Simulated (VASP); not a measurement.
# Sn7O16 (a cell with a defect) in VASP: notebook

The runs below take Sn7O16 (a cell with a defect) through single point, relaxation of the atoms, with LDA, PBE.

Program: VASP 6.6.1. These are calculated values, not measurements. Logs are shortened: lines on timing, memory, paths and dates and some standing lists are left out, and cuts for length are marked.

## 1. The cell of the first run

The cell holds a defect, 23 atoms: a = 6.827 Å, b = 6.827 Å, c = 6.476 Å, α = 90.00°, β = 90.00°, γ = 90.00°.

## 2. Single point, LDA

INCAR

```
PREC = Accurate
ENCUT = 520
EDIFF = 1E-6
ISMEAR = -1
SIGMA = 0.01
LREAL = F
LASPH = T
NELM = 120
ALGO = Normal
ISIF = 2
LWAVE = F
LCHARG = F
GGA = CA
NELECT = 196.0
NBANDS = 114
GGA_COMPAT = F
```

KPOINTS

```
Automatic mesh
0
Gamma
  1 1 1
  0.25 0.25 0.25
```

POSCAR

```
Sn7O16
1.0
    4.8274600320      4.8274600320      0.0000000000
   -4.8274600320      4.8274600320      0.0000000000
    0.0000000000      0.0000000000      6.4759066843
Sn O
7 16
Direct
    0.0008715802      0.5011602550      0.2520168645
    0.4988918384     -0.0018767601      0.2478827038
   -0.0000673142      0.0012856784     -0.0009438292
    0.4999427335      0.5002991250     -0.0008190569
   -0.0009515250      0.5010418573      0.7460192981
    0.5009778931      0.0032218239      0.7502351922
   -0.0000389505      0.0008405741      0.4990391765
   -0.0002942792      0.8093036565      0.2487386067
    0.4985279984      0.2952773340      0.2316129785
    0.0016114872      0.1928281919      0.2487600381
    0.4945826970      0.7039946808      0.2301718246
    0.2992539884      0.0034592651     -0.0026175353
    0.8107824357      0.5010204311      0.0008578037
    0.1890802567      0.5002978713     -0.0027498250
    0.7006201270     -0.0015547173      0.0007454779
   -0.0016536916      0.8092947409      0.7496287999
    0.5049764401      0.2973184981      0.7675354701
    0.0000736506      0.1928166721      0.7490474369
    0.5016819798      0.7060317339      0.7672428411
    0.3044274283      0.0015504757      0.4996487010
    0.8138231851      0.4918892344      0.4997603741
    0.1861034347      0.5111764696      0.4982663072
    0.6954624975     -0.0005137065      0.4985240118
```

Potentials or basis: VASP PAW LDA potentials, release 64 (Sn_d, O).

Run with:

```sh
$ cat potpaw_LDA.64/Sn_d/POTCAR potpaw_LDA.64/O/POTCAR > POTCAR
$ mpirun -np 1 vasp_std > vasp.out
```

OUTCAR:

```text
PREC = Accurate
   ENCUT = 520
   EDIFF = 1E-6
   ISMEAR = -1
   LREAL = F
   LASPH = T
   NELM = 120
   ISIF = 2
   GGA = CA
   NELECT = 196.0

 ion  position               nearest neighbor table
   1  0.001  0.501  0.252-  22 2.04  21 2.05  13 2.08  14 2.09   8 2.10  10 2.11   5 3.20   5 3.28

   2  0.499  0.998  0.248-  11 2.01   9 2.03  20 2.10  23 2.11  15 2.11  12 2.12   6 3.22   6 3.25

   3  1.000  0.001  0.999-  15 2.04  12 2.04  10 2.08  16 2.08  18 2.08   8 2.08   7 3.24   7 3.24

   4  0.500  0.500  0.999-  17 2.04  11 2.04   9 2.06  19 2.06  13 2.12  14 2.12   6 3.76
   5  0.999  0.501  0.746-  21 2.04  22 2.05  14 2.08  13 2.09  18 2.10  16 2.10   1 3.20   1 3.28

   6  0.501  0.003  0.750-  17 2.01  19 2.03  23 2.10  20 2.11  12 2.11  15 2.12   2 3.22   2 3.25
                             4 3.76
   7  1.000  0.001  0.499-  20 2.08  23 2.08   8 2.08  18 2.08  16 2.08  10 2.08   3 3.24   3 3.24

   8  1.000  0.809  0.249-   3 2.08   7 2.08   1 2.10
   9  0.499  0.295  0.232-   2 2.03   4 2.06
  10  0.002  0.193  0.249-   3 2.08   7 2.08   1 2.11
  11  0.495  0.704  0.230-   2 2.01   4 2.04
  12  0.299  0.003  0.997-   3 2.04   6 2.11   2 2.12
  13  0.811  0.501  0.001-   1 2.08   5 2.09   4 2.12
  14  0.189  0.500  0.997-   5 2.08   1 2.09   4 2.12
  15  0.701  0.998  0.001-   3 2.04   2 2.11   6 2.12
  16  0.998  0.809  0.750-   3 2.08   7 2.08   5 2.10
  17  0.505  0.297  0.768-   6 2.01   4 2.04
  18  0.000  0.193  0.749-   3 2.08   7 2.08   5 2.10
  19  0.502  0.706  0.767-   6 2.03   4 2.06
  20  0.304  0.002  0.500-   7 2.08   2 2.10   6 2.11
  21  0.814  0.492  0.500-   5 2.04   1 2.05
  22  0.186  0.511  0.498-   1 2.04   5 2.05
  23  0.695  0.999  0.499-   7 2.08   6 2.10   2 2.11

  LATTYP: Found a simple tetragonal cell.
 ALAT       =     6.8270594491
 C/A-ratio  =     0.9485645661

  Lattice vectors:

 A1 = (   4.8274600320,   4.8274600320,   0.0000000000)
 A2 = (  -4.8274600320,   4.8274600320,   0.0000000000)
 A3 = (   0.0000000000,   0.0000000000,   6.4759066843)

Analysis of symmetry for initial positions (statically):
=====================================================================
 Subroutine PRICEL returns:
 Original cell was already a primitive cell.

 Routine SETGRP: Setting up the symmetry group for a
 simple tetragonal supercell.

 Subroutine GETGRP returns: Found  1 space group operations
 (whereof  1 operations were pure point group operations)
 out of a pool of 16 trial point group operations.

The static configuration has the point symmetry C_1 .

Analysis of symmetry for dynamics (positions and initial velocities):
=====================================================================
 Subroutine PRICEL returns:
 Original cell was already a primitive cell.

 Routine SETGRP: Setting up the symmetry group for a
 simple tetragonal supercell.

 Subroutine GETGRP returns: Found  1 space group operations
 (whereof  1 operations were pure point group operations)
 out of a pool of 16 trial point group operations.

The dynamic configuration has the point symmetry C_1 .

 Subroutine INISYM returns: Found  1 space group operations
 (whereof  1 operations are pure point group operations),
 and found     1 'primitive' translations

----------------------------------------------------------------------------------------

                                     Primitive cell

  volume of cell :     301.8339

  direct lattice vectors                    reciprocal lattice vectors
     4.827460032  4.827460032  0.000000000     0.103574136  0.103574136  0.000000000
    -4.827460032  4.827460032  0.000000000    -0.103574136  0.103574136  0.000000000
     0.000000000  0.000000000  6.475906684     0.000000000  0.000000000  0.154418531

  length of vectors
     6.827059449  6.827059449  6.475906684     0.146475947  0.146475947  0.154418531

  position of ions in fractional coordinates (direct lattice)
     0.000871580  0.501160255  0.252016864
     0.498891838  0.998123240  0.247882704
     0.999932686  0.001285678  0.999056171
     0.499942733  0.500299125  0.999180943
     0.999048475  0.501041857  0.746019298
     0.500977893  0.003221824  0.750235192
[... 15 lines left out ...]
     0.186103435  0.511176470  0.498266307
     0.695462498  0.999486293  0.498524012

  ion indices of the primitive-cell ions
   primitive index   ion index
                 1           1
                 2           2
                 3           3
                 4           4
                 5           5
                 6           6
[... 15 lines left out ...]
                22          22
                23          23

----------------------------------------------------------------------------------------

 KPOINTS: Automatic mesh

Automatic generation of k-mesh.
 Grid dimensions read from file:
 generate k-points for:    1    1    1

 Generating k-lattice:

  Cartesian coordinates                     Fractional coordinates (reciprocal lattice)
     0.103574136  0.103574136  0.000000000     1.000000000  0.000000000  0.000000000
    -0.103574136  0.103574136  0.000000000     0.000000000  1.000000000  0.000000000
     0.000000000  0.000000000  0.154418531     0.000000000  0.000000000  1.000000000

  Length of vectors
     0.146475947  0.146475947  0.154418531

  Shift w.r.t. Gamma in fractional coordinates (k-lattice)
     0.250000000  0.250000000  0.250000000

 Subroutine IBZKPT returns following result:
 ===========================================

 Found      4 irreducible k-points:

 Following reciprocal coordinates:
            Coordinates               Weight
  0.250000  0.250000  0.250000      2.000000
 -0.250000  0.250000  0.250000      2.000000
 -0.250000 -0.250000  0.250000      2.000000
  0.250000 -0.250000  0.250000      2.000000
   k-points           NKPTS =      4   k-points in BZ     NKDIM =      4   number of bands    NBANDS=    114
   number of dos      NEDOS =    301   number of ions     NIONS =     23
   total plane-waves  NPLWV = 139968
   dimension x,y,z NGX =    54 NGY =   54 NGZ =   48
   dimension x,y,z NGXF=   108 NGYF=  108 NGZF=   96
   ions per type =               7  16
   NGX,Y,Z   is equivalent  to a cutoff of  13.15, 13.15, 12.32 a.u.
   NGXF,Y,Z  is equivalent  to a cutoff of  26.30, 26.30, 24.64 a.u.
 SYSTEM =  unknown system
   PREC   = accura    normal or accurate (medium, high low for compatibility)
   ISTART =      0    job   : 0-new  1-cont  2-samecut
   ICHARG =      2    charge: 1-file 2-atom 10-const
   ISPIN  =      1    spin polarized calculation?
   LNONCOLLINEAR =      F non collinear calculations
   LSORBIT =      F    spin-orbit coupling
   LASPH  =      T    aspherical Exc in radial PAW
   ENCUT  =  520.0 eV  38.22 Ry    6.18 a.u.  12.69 12.69 12.04*2*pi/ulx,y,z
   NELM   =    120;   NELMIN=  2; NELMDL= -5     # of ELM steps
   EDIFF  = 0.1E-05   stopping-criterion for ELM
   LREAL  =      F    real-space projection
   EDIFFG = 0.1E-04   stopping-criterion for IOM
   NSW    =      0    number of steps for IOM
   IBRION =     -1    ionic relax: 0-MD 1-quasi-New 2-CG
   NFREE  =      0    steps in history (QN), initial steepest desc. (CG)
   ISIF   =      2    stress and relaxation
   ISYM   =      2    0-nonsym 1-usesym 2-fastsym
   POTIM  = 0.5000    time-step for ionic-motion
   TEBEG  =    0.0;   TEEND  =   0.0 temperature during run
   PSTRESS=    0.0 pullay stress
   NELECT =     196.0000    total number of electrons
   NUPDOWN=      -1.0000    fix difference up-down
   EMIN   =  10.00;   EMAX   =-10.00  energy-range for DOS
   EFERMI =   0.00;   METHOD = LEGACY
   ISMEAR =    -1;   SIGMA  =   0.01  broadening in eV -4-tet -1-fermi 0-gaus
   EFERMI_NEDOS =   21; number of points for ismear=-14 and -15
   IALGO  =     38    algorithm
   IMIX   =      4    mixing-type and parameters
     AMIX     =   0.40;   BMIX     =  1.00
     AMIX_MAG =   1.60;   BMIX_MAG =  1.00
  volume/ion in A,a.u.               =      13.12        88.56
  Fermi-wavevector in a.u.,A,eV,Ry     =   1.417656  2.678981 27.344290  2.009749
  Thomas-Fermi vector in A             =   2.538863
   LORBIT       =      0    0 simple, 1 ext, 2 COOP (PROOUT), +10 PAW based schemes
   GGA     = CA    functional components
   LHFCALC =     F    Hartree Fock is set to
   AEXX    =    0.0000 exact exchange contribution
   IVDW    =     0    specifies the selected vdW correction
   LEPSILON=     F    determine dielectric tensor
   LRPA    =     F    only Hartree local field effects (RPA)
 non-spin polarized calculation
  energy-cutoff  :      520.00
  volume of cell :      301.83
 maximum number of plane-waves:      8114
 NGX is ok and might be reduce to    50

 number of electron     196.0000039 magnetization

 Free energy of the ion-electron system (eV)
  ---------------------------------------------------
  ext. energy  EPLUGINS =         0.00000000
  ---------------------------------------------------
  free energy    TOTEN  =      -143.04315723 eV

  energy without entropy =     -143.01848093  energy(sigma->0) =     -143.03081908

 E-fermi :   4.0827     XC(G=0): -11.1880

 val. band max:        4.0818834366   @ k =   0.2500  -0.2500   0.2500
 cond. band min:       4.0909561641   @ k =  -0.2500  -0.2500   0.2500
 fundamental gap:      0.0090727275
 Fermi energy:         4.0826964277

 k-point     1 :       0.2500    0.2500    0.2500
  band No.  band energies     occupation
      1     -17.1336      2.00000
      2     -17.0864      2.00000
      3     -16.9251      2.00000
      4     -16.7849      2.00000
      5     -16.7482      2.00000
      6     -16.5863      2.00000
[... 102 lines left out ...]
    109      11.3143      0.00000
    110      12.0575      0.00000

 k-point     2 :      -0.2500    0.2500    0.2500
  band No.  band energies     occupation
      1     -17.1335      2.00000
      2     -17.0858      2.00000
      3     -16.9268      2.00000
      4     -16.7837      2.00000
      5     -16.7484      2.00000
      6     -16.5864      2.00000
[... 102 lines left out ...]
    109      11.3235      0.00000
    110      12.0372      0.00000

 k-point     3 :      -0.2500   -0.2500    0.2500
  band No.  band energies     occupation
      1     -17.1333      2.00000
      2     -17.0861      2.00000
      3     -16.9270      2.00000
      4     -16.7831      2.00000
      5     -16.7491      2.00000
      6     -16.5872      2.00000
[... 102 lines left out ...]
    109      11.3152      0.00000
    110      12.0477      0.00000

 k-point     4 :       0.2500   -0.2500    0.2500
  band No.  band energies     occupation
      1     -17.1333      2.00000
      2     -17.0867      2.00000
      3     -16.9252      2.00000
      4     -16.7853      2.00000
      5     -16.7479      2.00000
      6     -16.5878      2.00000
[... 102 lines left out ...]
    109      11.3243      0.00000
    110      12.0481      0.00000
 [bands above 110 left out]

------------------------ aborting loop because EDIFF is reached ----------------------------------------

  FORCE on cell =-STRESS in cart. coord.  units (eV):
  Direction    XX          YY          ZZ          XY          YZ          ZX
  --------------------------------------------------------------------------------------
  -------------------------------------------------------------------------------------
  Total        9.6518141      8.5327678      5.6171693      1.1931418      0.3899370      0.1448283
  in kB       51.2332116     45.2931534     29.8167389      6.3333674      2.0698416      0.7687693
  external PRESSURE =      42.1143680 kB  Pullay stress =       0.0000000 kB

 VOLUME and BASIS-vectors are now :
 -----------------------------------------------------------------------------
  energy-cutoff  :      520.00
  volume of cell :      301.83
      direct lattice vectors                 reciprocal lattice vectors
     4.827460032  4.827460032  0.000000000     0.103574136  0.103574136  0.000000000
    -4.827460032  4.827460032  0.000000000    -0.103574136  0.103574136  0.000000000
     0.000000000  0.000000000  6.475906684     0.000000000  0.000000000  0.154418531

 POSITION                                       TOTAL-FORCE (eV/Angst)
 -----------------------------------------------------------------------------------
     -2.41512      2.42354      1.63204        -0.003100     -0.028546      0.067919
     -2.41002      7.22678      1.60527        -0.129535      0.133562     -0.005722
      4.82093      4.83334      6.46979         0.006529     -0.005496     -0.001725
     -0.00172      4.82863      6.47060        -0.004223      0.005094     -0.004591
      2.40411      7.24163      4.83115         0.005064      0.025380     -0.064366
      2.40290      2.43400      4.85845         0.133219     -0.135074      0.009032
[... 15 lines left out ...]
     -1.56928      3.36609      3.22673        -0.220445     -0.344345      0.087499
     -1.46766      8.18230      3.22839        -0.049858     -0.030895     -0.013939
 -----------------------------------------------------------------------------------
    total drift:                                0.002155     -0.001209     -0.000831

  FREE ENERGIE OF THE ION-ELECTRON SYSTEM (eV)
  ---------------------------------------------------
  free  energy   TOTEN  =      -143.0431572319 eV

  energy  without entropy=     -143.0184809302  energy(sigma->0) =     -143.03081908
```

Run time: 6.5 min. Hardware: 1 thread of Intel Xeon (Emerald Rapids), shared host; peak memory 0.33 GiB.

Results:

```
Free energy   : -143.0432 eV
Largest force : 0.418 eV/Å
```

Forces in eV/Å, atoms in the order of the input:
```
Sn  -0.003 -0.029  0.068
Sn  -0.130  0.134 -0.006
Sn   0.007 -0.005 -0.002
Sn  -0.004  0.005 -0.005
Sn   0.005  0.025 -0.064
Sn   0.133 -0.135  0.009
Sn   0.000 -0.003  0.002
O   -0.077  0.063 -0.018
O    0.113 -0.095 -0.303
O    0.068 -0.061  0.008
O   -0.026  0.065 -0.223
O    0.061  0.001  0.046
O    0.079  0.081 -0.050
O   -0.080 -0.076  0.047
O   -0.061 -0.002 -0.045
O   -0.069  0.061 -0.002
O    0.023 -0.058  0.229
O    0.077 -0.060  0.013
O   -0.119  0.094  0.297
O    0.046  0.035  0.010
O    0.228  0.335 -0.086
O   -0.220 -0.344  0.087
O   -0.050 -0.031 -0.014
```

Caveat: the k points lie up to 0.49 Å⁻¹ apart; the cell carries a net charge on a neutralising background, which shifts energy and pressure; the cell is charged against a uniform background, so pressure and absolute levels hang on convention; spin-orbit coupling is left out, which moves the levels of the heavy elements.

[end of part 1 of 2]
